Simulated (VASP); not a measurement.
# KBr (Fm-3m) in VASP: elastic constants with PBEsol

Aim: the elastic constants of KBr with PBEsol.

All numbers are computed with VASP 6.6.1; they aren't measurements. Logs are shortened: lines on timing, memory, paths and dates and some standing lists are left out, and cuts for length are marked.

### Step 1. The cell of the first run

It takes space group Fm-3m (No. 225, cubic). Conventional cell: a = 6.549 Å, b = 6.549 Å, c = 6.549 Å, α = 90.00°, β = 90.00°, γ = 90.00°. K (site symmetry m-3m) has 6 Br at 3.27 Å within 4.3 Å. Within 4.3 Å of Br (site symmetry m-3m) lie 6 K at 3.27 Å.

### Step 2. Elastic constants, PBEsol

INCAR

```
  PREC = Accurate
  ENCUT = 600
  EDIFF = 1E-8
  ISMEAR = 0
  SIGMA = 0.01
  LREAL = F
  LASPH = T
  NELM = 100
  ALGO = Normal
  ISIF = 3
  LWAVE = F
  LCHARG = T
  GGA = PS
  NBANDS = 15
  IBRION = 6
  NFREE = 2
  POTIM = 0.015
  NSW = 1
```

KPOINTS

```
Automatic mesh
0
Gamma
  6 6 6
```

POSCAR

```
KBr
1.0
    0.0000000000      3.2745321134      3.2745321134
    3.2745321134      0.0000000000      3.2745321134
    3.2745321134      3.2745321134      0.0000000000
K Br
1 1
Direct
    0.0000000000      0.0000000000      0.0000000000
    0.5000000000      0.5000000000      0.5000000000
```

Potentials or basis: VASP PAW PBE potentials, release 64 (K_sv, Br).

Launch:

```sh
$ cat potpaw_PBE.64/K_sv/POTCAR potpaw_PBE.64/Br/POTCAR > POTCAR
$ mpirun -np 1 vasp_std > vasp.out
```

OUTCAR:

```text
PREC = Accurate
   ENCUT = 600
   EDIFF = 1E-8
   ISMEAR = 0
   LREAL = F
   LASPH = T
   NELM = 100
   ISIF = 3
   GGA = PS
   IBRION = 6
   NFREE = 2
   POTIM = 0.015
   NSW = 1

 ion  position               nearest neighbor table
   1  0.000  0.000  0.000-   2 3.27   2 3.27   2 3.27   2 3.27   2 3.27   2 3.27
   2  0.500  0.500  0.500-   1 3.27   1 3.27   1 3.27   1 3.27   1 3.27   1 3.27

  LATTYP: Found a face centered cubic cell.
 ALAT       =     6.5490642268

  Lattice vectors:

 A1 = (   0.0000000000,   3.2745321134,   3.2745321134)
 A2 = (   3.2745321134,   0.0000000000,   3.2745321134)
 A3 = (   3.2745321134,   3.2745321134,   0.0000000000)

Analysis of symmetry for initial positions (statically):
=====================================================================
 Subroutine PRICEL returns:
 Original cell was already a primitive cell.

 Routine SETGRP: Setting up the symmetry group for a
 face centered cubic supercell.

 Subroutine GETGRP returns: Found 48 space group operations
 (whereof 48 operations were pure point group operations)
 out of a pool of 48 trial point group operations.

The static configuration has the point symmetry O_h .

Analysis of symmetry for dynamics (positions and initial velocities):
=====================================================================
 Subroutine PRICEL returns:
 Original cell was already a primitive cell.

 Routine SETGRP: Setting up the symmetry group for a
 face centered cubic supercell.

 Subroutine GETGRP returns: Found 48 space group operations
 (whereof 48 operations were pure point group operations)
 out of a pool of 48 trial point group operations.

The dynamic configuration has the point symmetry O_h .

 Subroutine INISYM returns: Found 48 space group operations
 (whereof 48 operations are pure point group operations),
 and found     1 'primitive' translations

----------------------------------------------------------------------------------------

                                     Primitive cell

  volume of cell :      70.2227

  direct lattice vectors                    reciprocal lattice vectors
     0.000000000  3.274532113  3.274532113    -0.152693570  0.152693570  0.152693570
     3.274532113  0.000000000  3.274532113     0.152693570 -0.152693570  0.152693570
     3.274532113  3.274532113  0.000000000     0.152693570  0.152693570 -0.152693570

  length of vectors
     4.630887725  4.630887725  4.630887725     0.264473022  0.264473022  0.264473022

  position of ions in fractional coordinates (direct lattice)
     0.000000000  0.000000000  0.000000000
     0.500000000  0.500000000  0.500000000

  ion indices of the primitive-cell ions
   primitive index   ion index
                 1           1
                 2           2

----------------------------------------------------------------------------------------

 KPOINTS: Automatic mesh

Automatic generation of k-mesh.
 Grid dimensions read from file:
 generate k-points for:    6    6    6

 Generating k-lattice:

  Cartesian coordinates                     Fractional coordinates (reciprocal lattice)
    -0.025448928  0.025448928  0.025448928     0.166666667  0.000000000  0.000000000
     0.025448928 -0.025448928  0.025448928     0.000000000  0.166666667  0.000000000
[... 105 lines left out ...]
  --------------------------------------------------------------------------------------
  -------------------------------------------------------------------------------------
  Total        0.0299631      0.0299631      0.0299631      0.0000000      0.0000000      0.0000000
  in kB        0.6836270      0.6836270      0.6836270      0.0000000      0.0000000      0.0000000
  external PRESSURE =       0.6836270 kB  Pullay stress =       0.0000000 kB
[... 89 lines left out ...]
  FREE ENERGIE OF THE ION-ELECTRON SYSTEM (eV)
  ---------------------------------------------------
  free  energy   TOTEN  =        -6.4574642512 eV

  energy  without entropy=       -6.4574642512  energy(sigma->0) =       -6.45746425

[... ionic steps 4 to 14 ...]

--------------------------------------- Ionic step       15  -------------------------------------------

 number of electron      16.0000000 magnetization

------------------------ aborting loop because EDIFF is reached ----------------------------------------
[... 67 lines left out ...]
--------------------------------------- Ionic step       17  -------------------------------------------

 number of electron      16.0000001 magnetization

 Free energy of the ion-electron system (eV)
  ---------------------------------------------------
  ext. energy  EPLUGINS =         0.00000000
  ---------------------------------------------------
  free energy    TOTEN  =        -6.45976731 eV

  energy without entropy =       -6.45976731  energy(sigma->0) =       -6.45976731

 E-fermi :  -1.6086     XC(G=0):  -7.6434

 val. band max:       -1.7339986859   @ k =   0.0000   0.0000   0.0000
 cond. band min:       2.6020323961   @ k =   0.0000   0.0000   0.0000
 fundamental gap:      4.3360310819
 Fermi energy:        -1.6085604825

 k-point     1 :       0.0000    0.0000    0.0000
  band No.  band energies     occupation
      1     -29.2971      2.00000
      2     -14.0702      2.00000
      3     -12.8423      2.00000
      4     -12.8423      2.00000
      5     -12.8423      2.00000
      6      -1.7340      2.00000
      7      -1.7340      2.00000
      8      -1.7340      2.00000
      9       2.6020      0.00000
     10       5.7949      0.00000
     11       5.7950      0.00000
     12       5.7950      0.00000
     13       6.6493      0.00000
     14       6.6497      0.00000
[... 401 lines left out ...]
      2     -14.1084      2.00000
      3     -12.9163      2.00000
      4     -12.8625      2.00000
      5     -12.7237      2.00000
      6      -2.5815      2.00000
      7      -2.3805      2.00000
      8      -2.1032      2.00000
      9       5.1353      0.00000
     10       6.2530      0.00000
     11       6.8193      0.00000
     12       7.3955      0.00000
     13       8.0710      0.00000
     14       8.7418      0.00000
     15       9.7725      0.00000

 [... further k-points ...]

------------------------ aborting loop because EDIFF is reached ----------------------------------------

  FORCE on cell =-STRESS in cart. coord.  units (eV):
  Direction    XX          YY          ZZ          XY          YZ          ZX
  --------------------------------------------------------------------------------------
  -------------------------------------------------------------------------------------
  Total        0.0323212      0.0301756      0.0301756      0.0000000      0.0000000      0.0000000
  in kB        0.7374300      0.6884767      0.6884767      0.0000000      0.0000000      0.0000000
  external PRESSURE =       0.7047945 kB  Pullay stress =       0.0000000 kB
[... 17 lines left out ...]
  FREE ENERGIE OF THE ION-ELECTRON SYSTEM (eV)
  ---------------------------------------------------
  free  energy   TOTEN  =        -6.4597673097 eV

  energy  without entropy=       -6.4597673097  energy(sigma->0) =       -6.45976731

 INTERNAL STRAIN TENSORS FROM STRAINED CELLS
 ============================================

 INTERNAL STRAIN TENSOR FOR ION    1 for displacements in x,y,z  (eV/Angst):
          X           Y           Z          XY          YZ          ZX
  --------------------------------------------------------------------------------
  x     0.00000    -0.00000    -0.00000     0.00000     0.00000     0.00000
  y    -0.00000     0.00000     0.00000    -0.00000     0.00000     0.00000
  z    -0.00000     0.00000     0.00000    -0.00000    -0.00000     0.00000

 INTERNAL STRAIN TENSORS FROM DISPLACED ATOMS
 ============================================

 INTERNAL STRAIN TENSOR FOR ION    1 for displacements in x,y,z  (eV/Angst):
          X           Y           Z          XY          YZ          ZX
  --------------------------------------------------------------------------------
  x     0.00000     0.00000     0.00000     0.00000     0.00000     0.00000
  y     0.00000     0.00000     0.00000     0.00000     0.00000     0.00000
  z     0.00000     0.00000     0.00000     0.00000     0.00000     0.00000

 INTERNAL STRAIN TENSOR FOR ION    2 for displacements in x,y,z  (eV/Angst):
          X           Y           Z          XY          YZ          ZX
  --------------------------------------------------------------------------------
  x     0.00000     0.00000     0.00000     0.00000     0.00000     0.00000
  y     0.00000     0.00000     0.00000     0.00000     0.00000     0.00000
  z     0.00000     0.00000     0.00000     0.00000     0.00000     0.00000

 Eigenvectors and eigenvalues of the dynamical matrix
 ----------------------------------------------------

   1 f  =    3.385825 THz    21.273769 2PiTHz  112.938980 cm-1    14.002643 meV
             X         Y         Z           dx          dy          dz
      0.000000  0.000000  0.000000     0.729543    0.373164    0.000000
      3.274532  3.274532  3.274532    -0.510282   -0.261011    0.000000
[... 21 lines left out ...]
   6 f/i=    0.000124 THz     0.000780 2PiTHz    0.004140 cm-1     0.000513 meV
             X         Y         Z           dx          dy          dz
      0.000000  0.000000  0.000000     0.544531    0.178887    0.000000
      3.274532  3.274532  3.274532     0.778509    0.255752    0.000000

--------------------------------------------------------------------------------------------------------

 ELASTIC MODULI CONTR FROM IONIC RELAXATION (kBar)
 Direction    XX          YY          ZZ          XY          YZ          ZX
 --------------------------------------------------------------------------------
 XX           0.0000      0.0000      0.0000      0.0000      0.0000      0.0000
 YY           0.0000      0.0000      0.0000      0.0000      0.0000      0.0000
 ZZ           0.0000      0.0000      0.0000      0.0000      0.0000      0.0000
 XY           0.0000      0.0000      0.0000      0.0000      0.0000      0.0000
 YZ           0.0000      0.0000      0.0000      0.0000      0.0000      0.0000
 ZX           0.0000      0.0000      0.0000      0.0000      0.0000      0.0000
 --------------------------------------------------------------------------------

 TOTAL ELASTIC MODULI (kBar)
 Direction    XX          YY          ZZ          XY          YZ          ZX
 --------------------------------------------------------------------------------
 XX         376.0737     48.0607     48.0607      0.0000      0.0000      0.0000
 YY          48.0607    376.0737     48.0607      0.0000      0.0000      0.0000
 ZZ          48.0607     48.0607    376.0737      0.0000     -0.0000     -0.0000
 XY           0.0000      0.0000      0.0000     49.7399     -0.0000      0.0000
 YZ           0.0000      0.0000     -0.0000     -0.0000     49.7399      0.0000
 ZX           0.0000      0.0000     -0.0000      0.0000      0.0000     49.7399
 --------------------------------------------------------------------------------
```

It took 7.6 min on 1 thread of Intel Xeon 6975P-C (Granite Rapids), shared host; peak memory 0.33 GiB.

What came out:

```
Elastic constants C11, C12, C44                         : 38, 5, 5 GPa
Voigt bulk modulus                                      : 16 GPa
Highest phonon frequency at Γ, LO-TO splitting left out : 113 cm⁻¹
```

Phonon frequencies in cm⁻¹ (negative: imaginary):
```tsv
q point	frequencies
(0.000, 0.000, 0.000)	0 0 0 113 113 113
```

Elastic tensor in Voigt notation (GPa, in the Cartesian axes of the cell as first typed):
```
38  5  5  0  0  0
 5 38  5  0  0  0
 5  5 38  0  0  0
 0  0  0  5  0  0
 0  0  0  0  5  0
 0  0  0  0  0  5
```

Clamped-ion elastic tensor (GPa):
```
38  5  5  0  0  0
 5 38  5  0  0  0
 5  5 38  0  0  0
 0  0  0  5  0  0
 0  0  0  0  5  0
 0  0  0  0  0  5
```

Note on the elastic constants: the cell is under a pressure of 0.07 GPa, the mean of the first three numbers on the first "in kB" line of OUTCAR. By convention, VASP's IBRION = 6 tables give the curvature of the energy in logarithmic strain, while the moduli and stability follow from the slopes of stress against strain. In a stressed cell the two differ by the pressure in the nine constants of the upper-left block (C11, C12, …, C33). So 0.07 GPa was added to those nine, and the others, such as C44, are unchanged. The table in the OUTCAR excerpt is as VASP printed it.

Caveat: the PAW data sets were made with another functional, which shifts forces and pressure a little.
